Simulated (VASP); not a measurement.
# Co (Pm-3m) in VASP: single point with RPBE

Aim: the single point of Co with RPBE.

Everything below comes from runs of VASP 6.6.1. Logs are shortened: lines on timing, memory, paths and dates and some standing lists are left out, and cuts for length are marked.

### Step 1. The cell of the first run

It takes space group Pm-3m (No. 221, cubic). Conventional cell: a = 2.303 Å, b = 2.303 Å, c = 2.303 Å, α = 90.00°, β = 90.00°, γ = 90.00°. Co (site symmetry m-3m) has 6 Co at 2.30 Å within 3.0 Å.

This isn't the form of Co at room conditions, which is hcp.

### Step 2. Single point, RPBE, collinear spin, antiferromagnetic start

The input, INCAR:

```
  PREC = Accurate
  ENCUT = 600
  EDIFF = 1E-6
  ISMEAR = -1
  SIGMA = 0.05
  LREAL = False
  LASPH = True
  NELM = 200
  ALGO = Normal
  ISIF = 2
  LWAVE = False
  LCHARG = False
  ISPIN = 2
  MAGMOM = 1.7 -1.7
  LORBIT = 11
  LMAXMIX = 4
  GGA = RP
  NBANDS = 20
  GGA_COMPAT = False
```

The input, KPOINTS:

```
Automatic mesh
0
Gamma
  19 19 19
```

The input, POSCAR:

```
Co
1.0
    0.0000000000      2.3026986315      2.3026986315
    2.3026986315      0.0000000000      2.3026986315
    2.3026986315      2.3026986315      0.0000000000
Co
2
Direct
    0.0000000000      0.0000000000      0.0000000000
    0.5000000000      0.5000000000      0.5000000000
```

Potentials or basis: VASP PAW PBE potentials, release 64 (Co).

Started as:

```
cat potpaw_PBE.64/Co/POTCAR > POTCAR
mpirun -np 1 vasp_std > vasp.out
```

OUTCAR:

```text
PREC = Accurate
   ENCUT = 600
   EDIFF = 1E-6
   ISMEAR = -1
   LREAL = False
   LASPH = True
   NELM = 200
   ISIF = 2
   ISPIN = 2
   LORBIT = 11
   GGA = RP

 ion  position               nearest neighbor table
   1  0.000  0.000  0.000-   2 2.30   2 2.30   2 2.30   2 2.30   2 2.30   2 2.30
   2  0.500  0.500  0.500-   1 2.30   1 2.30   1 2.30   1 2.30   1 2.30   1 2.30

  LATTYP: Found a face centered cubic cell.
 ALAT       =     4.6053972630

  Lattice vectors:

 A1 = (   0.0000000000,   2.3026986315,   2.3026986315)
 A2 = (   2.3026986315,   0.0000000000,   2.3026986315)
 A3 = (   2.3026986315,   2.3026986315,   0.0000000000)

Analysis of symmetry for initial positions (statically):
=====================================================================
 Subroutine PRICEL returns following result:

  LATTYP: Found a simple cubic cell.
 ALAT       =     2.3026986315

  Lattice vectors:

 A1 = (  -2.3026986315,   0.0000000000,   0.0000000000)
 A2 = (   0.0000000000,   0.0000000000,   2.3026986315)
 A3 = (   0.0000000000,   2.3026986315,   0.0000000000)

   2 primitive cells build up your supercell.

 Routine SETGRP: Setting up the symmetry group for a
 face centered cubic supercell.

 Subroutine GETGRP returns: Found 48 space group operations
 (whereof 48 operations were pure point group operations)
 out of a pool of 48 trial point group operations.

The static configuration has the point symmetry O_h .

Analysis of symmetry for dynamics (positions and initial velocities):
=====================================================================
 Subroutine PRICEL returns following result:

  LATTYP: Found a simple cubic cell.
 ALAT       =     2.3026986315

  Lattice vectors:

 A1 = (  -2.3026986315,   0.0000000000,   0.0000000000)
 A2 = (   0.0000000000,   0.0000000000,   2.3026986315)
 A3 = (   0.0000000000,   2.3026986315,   0.0000000000)

   2 primitive cells build up your supercell.

 Routine SETGRP: Setting up the symmetry group for a
 face centered cubic supercell.

 Subroutine GETGRP returns: Found 48 space group operations
 (whereof 48 operations were pure point group operations)
 out of a pool of 48 trial point group operations.

The dynamic configuration has the point symmetry O_h .

Analysis of structural, dynamic, and magnetic symmetry:
=====================================================================
 Subroutine PRICEL returns following result:

  LATTYP: Found a simple cubic cell.
 ALAT       =     2.3026986315

  Lattice vectors:

 A1 = (  -2.3026986315,   0.0000000000,   0.0000000000)
 A2 = (   0.0000000000,   0.0000000000,   2.3026986315)
 A3 = (   0.0000000000,   2.3026986315,   0.0000000000)

   2 primitive cells build up your supercell.

 Routine SETGRP: Setting up the symmetry group for a
 face centered cubic supercell.

 Subroutine GETGRP returns: Found 48 space group operations
 (whereof 48 operations were pure point group operations)
 out of a pool of 48 trial point group operations.

The overall configuration has the point symmetry O_h .

 Subroutine INISYM returns: Found 48 space group operations
 (whereof 48 operations are pure point group operations),
 and found     2 'primitive' translations

----------------------------------------------------------------------------------------

                                     Primitive cell

  volume of cell :      12.2099

  direct lattice vectors                    reciprocal lattice vectors
    -2.302698632  0.000000000  0.000000000    -0.434273068  0.000000000  0.000000000
     0.000000000  0.000000000  2.302698632     0.000000000  0.000000000  0.434273068
     0.000000000  2.302698632  0.000000000     0.000000000  0.434273068  0.000000000

  length of vectors
     2.302698632  2.302698632  2.302698632     0.434273068  0.434273068  0.434273068

  position of ions in fractional coordinates (direct lattice)
     0.000000000  0.000000000  0.000000000

  ion indices of the primitive-cell ions
   primitive index   ion index
                 1           1

----------------------------------------------------------------------------------------

 KPOINTS: Automatic mesh

Automatic generation of k-mesh.
 Grid dimensions read from file:
 generate k-points for:   19   19   19

 Generating k-lattice:

  Cartesian coordinates                     Fractional coordinates (reciprocal lattice)
    -0.011428239  0.011428239  0.011428239     0.052631579  0.000000000  0.000000000
     0.011428239 -0.011428239  0.011428239     0.000000000  0.052631579  0.000000000
     0.011428239  0.011428239 -0.011428239     0.000000000  0.000000000  0.052631579

  Length of vectors
     0.019794290  0.019794290  0.019794290

  Shift w.r.t. Gamma in fractional coordinates (k-lattice)
     0.000000000  0.000000000  0.000000000

 Subroutine IBZKPT returns following result:
 ===========================================

 Found    220 irreducible k-points:

 Following reciprocal coordinates:
            Coordinates               Weight
  0.000000  0.000000  0.000000      1.000000
  0.052632  0.000000  0.000000      8.000000
  0.105263  0.000000  0.000000      8.000000
  0.157895  0.000000  0.000000      8.000000
  0.210526  0.000000  0.000000      8.000000
  0.263158  0.000000  0.000000      8.000000
[... 16 lines left out ...]
 -0.315789  0.052632  0.000000     24.000000
 -0.263158  0.052632  0.000000     24.000000
 [... further k-points ...]
   k-points           NKPTS =    220   k-points in BZ     NKDIM =    220   number of bands    NBANDS=     20
   number of dos      NEDOS =    301   number of ions     NIONS =      2
   total plane-waves  NPLWV =  21952
   dimension x,y,z NGX =    28 NGY =   28 NGZ =   28
   dimension x,y,z NGXF=    56 NGYF=   56 NGZF=   56
   ions per type =               2
   NGX,Y,Z   is equivalent  to a cutoff of  14.29, 14.29, 14.29 a.u.
   NGXF,Y,Z  is equivalent  to a cutoff of  28.59, 28.59, 28.59 a.u.
 SYSTEM =  unknown system
   PREC   = accura    normal or accurate (medium, high low for compatibility)
   ISTART =      0    job   : 0-new  1-cont  2-samecut
   ICHARG =      2    charge: 1-file 2-atom 10-const
   ISPIN  =      2    spin polarized calculation?
   LNONCOLLINEAR =      F non collinear calculations
   LSORBIT =      F    spin-orbit coupling
   LASPH  =      T    aspherical Exc in radial PAW
   ENCUT  =  600.0 eV  44.10 Ry    6.64 a.u.   6.50  6.50  6.50*2*pi/ulx,y,z
   NELM   =    200;   NELMIN=  2; NELMDL= -5     # of ELM steps
   EDIFF  = 0.1E-05   stopping-criterion for ELM
   LREAL  =      F    real-space projection
   EDIFFG = 0.1E-04   stopping-criterion for IOM
   NSW    =      0    number of steps for IOM
   IBRION =     -1    ionic relax: 0-MD 1-quasi-New 2-CG
   NFREE  =      0    steps in history (QN), initial steepest desc. (CG)
   ISIF   =      2    stress and relaxation
   ISYM   =      2    0-nonsym 1-usesym 2-fastsym
   POTIM  = 0.5000    time-step for ionic-motion
   TEBEG  =    0.0;   TEEND  =   0.0 temperature during run
   PSTRESS=    0.0 pullay stress
   NELECT =      18.0000    total number of electrons
   NUPDOWN=      -1.0000    fix difference up-down
   EMIN   =  10.00;   EMAX   =-10.00  energy-range for DOS
   EFERMI =   0.00;   METHOD = LEGACY
   ISMEAR =    -1;   SIGMA  =   0.05  broadening in eV -4-tet -1-fermi 0-gaus
   EFERMI_NEDOS =   21; number of points for ismear=-14 and -15
   IALGO  =     38    algorithm
   IMIX   =      4    mixing-type and parameters
     AMIX     =   0.40;   BMIX     =  1.00
     AMIX_MAG =   1.60;   BMIX_MAG =  1.00
  volume/ion in A,a.u.               =      12.21        82.40
  Fermi-wavevector in a.u.,A,eV,Ry     =   1.478831  2.794585 29.755143  2.186941
  Thomas-Fermi vector in A             =   2.593064
   LORBIT       =     11    0 simple, 1 ext, 2 COOP (PROOUT), +10 PAW based schemes
   GGA     = RP    functional components
   LHFCALC =     F    Hartree Fock is set to
   AEXX    =    0.0000 exact exchange contribution
   IVDW    =     0    specifies the selected vdW correction
   LEPSILON=     F    determine dielectric tensor
   LRPA    =     F    only Hartree local field effects (RPA)
 spin polarized calculation
  energy-cutoff  :      600.00
  volume of cell :       24.42
 maximum number of plane-waves:       869
 NGX is ok and might be reduce to    28

 number of electron      18.0000003 magnetization       0.0000000

 number of electron      18.0000003 magnetization      -0.0000000

 Free energy of the ion-electron system (eV)
  ---------------------------------------------------
  ext. energy  EPLUGINS =         0.00000000
  ---------------------------------------------------
  free energy    TOTEN  =       -10.96222293 eV

  energy without entropy =      -10.91103961  energy(sigma->0) =      -10.93663127

 E-fermi :   8.7369     XC(G=0): -12.5154

 val. band max:        8.7351410491   @ k =  -0.3684   0.3158   0.0526
 cond. band min:       8.7390897956   @ k =  -0.3158   0.2105   0.0526
 fundamental gap:      0.0039487465
 Fermi energy:         8.7368729739

 spin component 1

 k-point     1 :       0.0000    0.0000    0.0000
  band No.  band energies     occupation
      1       0.7053      1.00000
      2       5.2975      1.00000
      3       5.2975      1.00000
      4       5.6388      1.00000
      5       5.6388      1.00000
      6       5.6388      1.00000
[... 12 lines left out ...]
     19      28.7634      0.00000
[... 513 lines left out ...]
      4       5.9915      1.00000
      5       6.3015      1.00000
      6       6.4455      1.00000
[... 12 lines left out ...]
     19      28.9596      0.00000
     20      30.2882      0.00000

 [... further k-points ...]

 spin component 2

 k-point     1 :       0.0000    0.0000    0.0000
  band No.  band energies     occupation
      1       0.7053      1.00000
      2       5.2975      1.00000
      3       5.2975      1.00000
      4       5.6388      1.00000
      5       5.6388      1.00000
      6       5.6388      1.00000
[... 12 lines left out ...]
     19      28.7634      0.00000
[... 513 lines left out ...]
      4       5.9915      1.00000
      5       6.3015      1.00000
      6       6.4455      1.00000
[... 12 lines left out ...]
     19      28.9596      0.00000
     20      30.2882      0.00000

 [... further k-points ...]

------------------------ aborting loop because EDIFF is reached ----------------------------------------

  FORCE on cell =-STRESS in cart. coord.  units (eV):
  Direction    XX          YY          ZZ          XY          YZ          ZX
  --------------------------------------------------------------------------------------
  -------------------------------------------------------------------------------------
  Total       -0.0946709     -0.0946709     -0.0946709     -0.0000000      0.0000000      0.0000000
  in kB       -6.2113458     -6.2113458     -6.2113458     -0.0000000      0.0000000      0.0000000
  external PRESSURE =      -6.2113458 kB  Pullay stress =       0.0000000 kB

 VOLUME and BASIS-vectors are now :
 -----------------------------------------------------------------------------
  energy-cutoff  :      600.00
  volume of cell :       24.42
      direct lattice vectors                 reciprocal lattice vectors
     0.000000000  2.302698632  2.302698632    -0.217136534  0.217136534  0.217136534
     2.302698632  0.000000000  2.302698632     0.217136534 -0.217136534  0.217136534
     2.302698632  2.302698632  0.000000000     0.217136534  0.217136534 -0.217136534

 POSITION                                       TOTAL-FORCE (eV/Angst)
 -----------------------------------------------------------------------------------
      0.00000      0.00000      0.00000        -0.000000     -0.000000      0.000000
      2.30270      2.30270      2.30270         0.000000      0.000000     -0.000000
 -----------------------------------------------------------------------------------
    total drift:                                0.000000      0.000000      0.000000

  FREE ENERGIE OF THE ION-ELECTRON SYSTEM (eV)
  ---------------------------------------------------
  free  energy   TOTEN  =       -10.9622229316 eV

  energy  without entropy=      -10.9110396083  energy(sigma->0) =      -10.93663127

 total charge

# of ion       s       p       d       tot
------------------------------------------
    1        0.496   0.403   7.357   8.256
    2        0.496   0.403   7.357   8.256
--------------------------------------------------
tot          0.992   0.805  14.715  16.513

 magnetization (x)

# of ion       s       p       d       tot
------------------------------------------
    1       -0.000  -0.000  -0.000  -0.000
    2        0.000   0.000   0.000   0.000
--------------------------------------------------
tot          0.000   0.000   0.000   0.000
```

Wall time 5 min (1 thread of Oxide Virtual Turin-like, shared host); peak memory 0.28 GiB.

Results:

| Item | Value |
| --- | --- |
| Free energy | -10.9622 eV |
| Pressure | -0.6 GPa |
| Band gap on the k mesh | zero (filled and empty bands overlap) |
| Net moment | 0.00 μB per cell |
| Valence electrons inside the program's atomic spheres | Co 8.26 |

Levels at points of the mesh, in eV from the Fermi level:
Spin up:
```tsv
k point	band 6	band 7	band 8	band 9	band 10	band 11	band 12	band 13
(0.00, 0.00, 0.00)	-3.10	0.47	0.47	0.47	1.40	1.40	12.63	12.63
```
Spin down:
```csv
k point,band 7,band 8,band 9,band 10,band 11,band 12
"(0.00, 0.00, 0.00)",0.47,0.47,0.47,1.40,1.40,12.63
```

Caveat: the moments typed at the start vanished in this run; the PAW data sets were made with another functional, which shifts forces and pressure a little.
